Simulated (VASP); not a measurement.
Set up this calculation in VASP 6.6.1, as the native input.

```yaml
Task: relaxation of shape and atoms at fixed volume
Functional: PBE
Potentials_or_basis: VASP PAW PBE potentials, release 64 (Be, Cd, O)
Cutoff: 600 eV
k_mesh: 12 × 12 × 2
Occupations: gaussian, width 0.1 eV
Spin: no spin polarisation
Dipole_correction: no
Further_INCAR_settings: ALGO = Normal; EDIFF = 1e-07; IBRION = 2; EDIFFG = -0.01; NSW = 50; ISIF = 4
```

The structure of Be3Cd2O3 lies in POSCAR:

```
Be3Cd2O3
1.0
    2.7787696818      0.0000000000      0.0000000000
   -1.3893848409      2.4064851357      0.0000000000
    0.0000000000      0.0000000000     17.5294004358
Be Cd O
3 2 3
Direct
    0.0000000000      0.0000000000      0.3404196488
    0.3333333333      0.6666666667      0.1862486500
    0.0000000000      0.0000000000      0.0317240518
    0.0000000000      0.0000000000      0.5964754637
    0.6666666667      0.3333333333      0.7836266294
    0.0000000000      0.0000000000      0.1862013311
    0.3333333333      0.6666666667      0.0303998662
    0.3333333333      0.6666666667      0.3418043591
```

One way to write it, as run:

INCAR

```
PREC = Accurate ; ENCUT = 600
EDIFF = 1E-7 ; ISMEAR = 0
SIGMA = 0.1 ; LREAL = False
LASPH = True ; NELM = 120
ALGO = Normal ; ISIF = 4
LWAVE = False ; LCHARG = False
GGA = PE ; IBRION = 2
NSW = 50 ; EDIFFG = -0.01
GGA_COMPAT = False ; NELMIN = 4
```

KPOINTS

```
regular mesh
0
Gamma
  12 12 2
```

Potentials or basis: VASP PAW PBE potentials, release 64 (Be, Cd, O).

Launch:

```bash
$ cat potpaw_PBE.64/Be/POTCAR potpaw_PBE.64/Cd/POTCAR potpaw_PBE.64/O/POTCAR > POTCAR
$ mpirun -np 1 vasp_std > vasp.out
```

It gave:

The energy gained by relaxing is 2.8 meV/atom, the ionic steps are 13 and the pressure after relaxing is -0.3 GPa. The largest force after relaxing is 0.007 eV/Å. The band gap on the k mesh is zero (bands 24 and 25 overlap by 4.36 eV).

Run time: 29 min on 1 thread of Oxide Virtual Turin-like Processor (shared host), peak memory 0.34 GiB.
